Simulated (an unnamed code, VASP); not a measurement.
**TiAl: VASP beside the unnamed code**

```
Ti Al
1.0
     2.83300    0.00000    0.00000
    -1.41650    2.45345    0.00000
     0.00000    0.00000    4.57095
Ti Al
1 1
Cartesian
  0.0000 0.0000 0.0344
  0.0000 1.6356 2.2245
```

Change from the starting cell: mode 6 frozen in at -0.062 Å, equal normal strain along x, y and z -0.0167.

Alike in both runs: task single point; functional PBE; k mesh 18 × 18 × 10; occupations gaussian, width 0.15 eV; no spin polarisation.

```csv
,VASP,unnamed code
version,VASP 6.6.1,unnamed code
potentials or method,"VASP PAW PBE potentials, release 64 (Ti_sv, Al)","scalar-relativistic, plane waves, PAW"
plane-wave cutoff (eV),520,520
valence electrons in the cell,15,15
```

The unnamed code gave:

- gap on the k mesh at the Fermi level (eV): none
- pressure (GPa): 6.5
- traceless stress, the component that is largest in VASP (GPa): 0.97
- rms of the force components (eV/Å): 0.467

Question: Estimate VASP's values.

Answer: gap on the k mesh at the Fermi level (eV): none; pressure (GPa): 6.3; traceless stress, the component that is largest in VASP (GPa): 1.01; rms of the force components (eV/Å): 0.468.

Atom by atom the forces differ by 0.000 eV/Å (rms over components). A gap of «none» marks a metal or a gap that the smearing closes. The functional is the same, so the differences come from potentials, cutoffs and numerics.

Run times:

|  | VASP | unnamed code |
| --- | --- | --- |
| wall time | not given | 14 s |
| run on | 1 core | 1 thread |
| processor | AMD EPYC 9R45 (Zen 5) | Arm Neoverse V1 |
| launch command | `mpirun -np 1 vasp_std > vasp.out` | `dft run input.yaml --threads 1 --pin off --max-ram 2048MiB --backend cpu --events-out ev --progress --plain --runs-dir out` |

Each run was timed once on a shared host, so it is rough. A run may also have computed things that aren't shown. The unnamed code was a development build.
